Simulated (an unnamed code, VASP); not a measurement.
One calculation of Hf3F, two programs

The input INCAR:

```
SYSTEM = Hf3F
PREC     = Accurate       ! precision mode
ENCUT    = 600            ! plane-wave cutoff, eV
EDIFF    = 1E-6           ! SCF threshold, eV
ISMEAR   = 0              ! smearing method
SIGMA    = 0.1            ! smearing width, eV
LREAL    = .False.        ! projectors in reciprocal space
LASPH    = .True.         ! aspherical terms in the spheres
NELM     = 100            ! most SCF steps
ALGO     = Normal         ! electronic algorithm
ISIF     = 3              ! what is computed and relaxed
LWAVE    = .False.        ! write WAVECAR
LCHARG   = .False.        ! write CHGCAR
GGA      = PE             ! functional
IBRION   = 2              ! ionic algorithm
NSW      = 90             ! ionic steps
EDIFFG   = -0.04          ! ionic threshold
```

File KPOINTS:

```
regular mesh
0
Gamma
  4 4 4
  0 0 0
```

File POSCAR:

```
Hf3F
1.0
    0.0000000000      3.5337474200      3.5337474200
    3.5337474200      0.0000000000      3.5337474200
    3.5337474200      3.5337474200      0.0000000000
Hf F
3 1
Direct
    0.2500000000      0.2500000000      0.2500000000
    0.7500000000      0.7500000000      0.7500000000
    0.5000000000      0.5000000000      0.5000000000
    0.0000000000      0.0000000000      0.0000000000
```

Input for the unnamed code:

```yaml
crystal:
  lattice:
    - [0.0, 3.53374742, 3.53374742]
    - [3.53374742, 0.0, 3.53374742]
    - [3.53374742, 3.53374742, 0.0]
  atoms:
    - { symbol: Hf, position: [0.25, 0.25, 0.25] }
    - { symbol: Hf, position: [0.75, 0.75, 0.75] }
    - { symbol: Hf, position: [0.5, 0.5, 0.5] }
    - { symbol: F, position: [0.0, 0.0, 0.0] }
basis:
  ecutwfc: 420
kpoints:
  mp_grid: { grid: [4, 4, 4] }
hamiltonian:
  xc: pbe
scf:
  occupations: { method: gaussian, width: 0.1 }
  lower_state_search: "off"
output:
  forces: true
  stress: true
  eigenvalues: true
relax:
  adjacent_minimum: "off"
  f_tol: 0.04
  max_steps: 70
  cell: { stress_tol: 0.4 }
```

Change from the starting cell: species swapped into the Li3Cd type (Fm-3m, No. 225).

Alike in both runs: task relaxation of cell and atoms; functional PBE; k mesh 4 × 4 × 4; occupations gaussian, width 0.1 eV; no spin polarisation.

|  | VASP | unnamed code |
| --- | --- | --- |
| version | VASP 6.6.1 | unnamed code |
| potentials or method | VASP PAW PBE potentials, release 64 (Hf_pv, F) | scalar-relativistic, plane waves, PAW |
| plane-wave cutoff (eV) | 600 | 420 |
| valence electrons in the cell | 37 | 85 |

```tsv
	VASP	unnamed code	unnamed code less VASP
gap on the k mesh at the Fermi level, each at its own relaxed structure (eV)	none	none	-
relaxed volume (Å³/atom)	19.82	19.97	+0.153
relaxed length of the cell vector where the two differ most in proportion (Å)	4.822	4.834	+0.0124
```

A gap of «none» marks a metal or a gap that the smearing closes. VASP's potentials hold 37 valence electrons a cell and the unnamed code's 85, so a difference there can come from the potentials and not from the codes.

The k mesh is coarse, so the values compare programs but aren't converged. Neither program's run includes spin-orbit coupling.

Time and hardware:

- unnamed code: 10 s of wall time on 1 thread of an AMD EPYC 7B13 (Zen 3), started by `dft run input.yaml --threads 1 --pin off --max-ram 2560MiB --backend cpu --events-out ev --progress --plain --runs-dir out`.

Each run was timed once on a shared host, so it is rough. The unnamed code's time covers its whole relaxation, of 5 steps. The unnamed code was a development build. These times show the scale of the cost.
